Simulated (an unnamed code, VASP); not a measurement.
Ti2Te3Pt: VASP beside the unnamed code

Contents of INCAR:

```
PREC     = Accurate       # precision mode
ENCUT    = 600            # plane-wave cutoff, eV
EDIFF    = 1E-6           # SCF threshold, eV
ISMEAR   = 0              # smearing method
SIGMA    = 0.1            # smearing width, eV
LREAL    = F              # projectors in reciprocal space
LASPH    = T              # aspherical terms in the spheres
NELM     = 80             # most SCF steps
ALGO     = Normal         # electronic algorithm
ISIF     = 3              # what is computed and relaxed
LWAVE    = F              # write WAVECAR
LCHARG   = F              # write CHGCAR
GGA      = PE             # functional
IBRION   = 2              # ionic algorithm
NSW      = 90             # ionic steps
EDIFFG   = -0.04          # ionic threshold
```

KPOINTS

```
Automatic mesh
0
Gamma
  3 3 4
```

The input POSCAR:

```
Ti2Te3Pt
1.0
    6.5536084900      0.0000000000      0.0000000000
   -3.2768042500      5.6755914400      0.0000000000
    0.0000000000      0.0000000000      3.8506261000
Ti Te Pt
2 3 1
Direct
    0.3333333300      0.6666666700      0.0000000000
    0.6666666700      0.3333333300      0.0000000000
    0.5000000000      0.0000000000      0.5000000000
    0.5000000000      0.5000000000      0.5000000000
    0.0000000000      0.5000000000      0.5000000000
    0.0000000000      0.0000000000      0.0000000000
```

Input for the unnamed code:

```yaml
crystal:
  lattice:
    - [6.55360849, 0.0, 0.0]
    - [-3.27680425, 5.67559144, 0.0]
    - [0.0, 0.0, 3.8506261]
  atoms:
    - { symbol: Ti, position: [0.33333333, 0.66666667, 0.0] }
    - { symbol: Ti, position: [0.66666667, 0.33333333, 0.0] }
    - { symbol: Te, position: [0.5, 0.0, 0.5] }
    - { symbol: Te, position: [0.5, 0.5, 0.5] }
    - { symbol: Te, position: [0.0, 0.5, 0.5] }
    - { symbol: Pt, position: [0.0, 0.0, 0.0] }
basis:
  ecutwfc: 420
kpoints:
  mp_grid: { grid: [3, 3, 4] }
hamiltonian:
  xc: pbe
scf:
  occupations: { method: gaussian, width: 0.1 }
  lower_state_search: "off"
output:
  forces: true
  stress: true
  eigenvalues: true
relax:
  adjacent_minimum: "off"
  f_tol: 0.04
  max_steps: 70
  cell: { stress_tol: 0.4 }
```

Change from the starting cell: species swapped into the ErB2Rh3 type (P6/mmm, No. 191).

Alike in both runs: task relaxation of cell and atoms; functional PBE; k mesh 3 × 3 × 4; occupations gaussian, width 0.1 eV; no spin polarisation.

```csv
,VASP,unnamed code
version,VASP 6.6.1,unnamed code
potentials or method,"VASP PAW PBE potentials, release 64 (Ti_sv, Te, Pt)","scalar-relativistic, plane waves, PAW"
plane-wave cutoff (eV),600,420
valence electrons in the cell,52,90
```

```csv
,VASP,unnamed code,unnamed code less VASP
"gap on the k mesh at the Fermi level, each at its own relaxed structure (eV)",none,none,-
relaxed volume (Å³/atom),26.68,26.39,-0.290
relaxed length of the cell vector where the two differ most in proportion (Å),3.579,3.634,+0.0552
```

A gap of «none» marks a metal or a gap that the smearing closes. VASP's potentials hold 52 valence electrons a cell and the unnamed code's 90, so a difference there can come from the potentials and not from the codes.

The k mesh is coarse, so the values compare programs but aren't converged. Neither program's run includes spin-orbit coupling.

Run times:

- unnamed code: 30 s of wall time on 1 thread of an Arm Neoverse V2, started by `dft run input.yaml --threads 1 --pin off --max-ram 2560MiB --backend cpu --events-out ev --progress --plain --runs-dir out`.

Each run was timed once on a shared host, so it is rough. The unnamed code's time covers its whole relaxation, of 7 steps. The unnamed code was a development build.
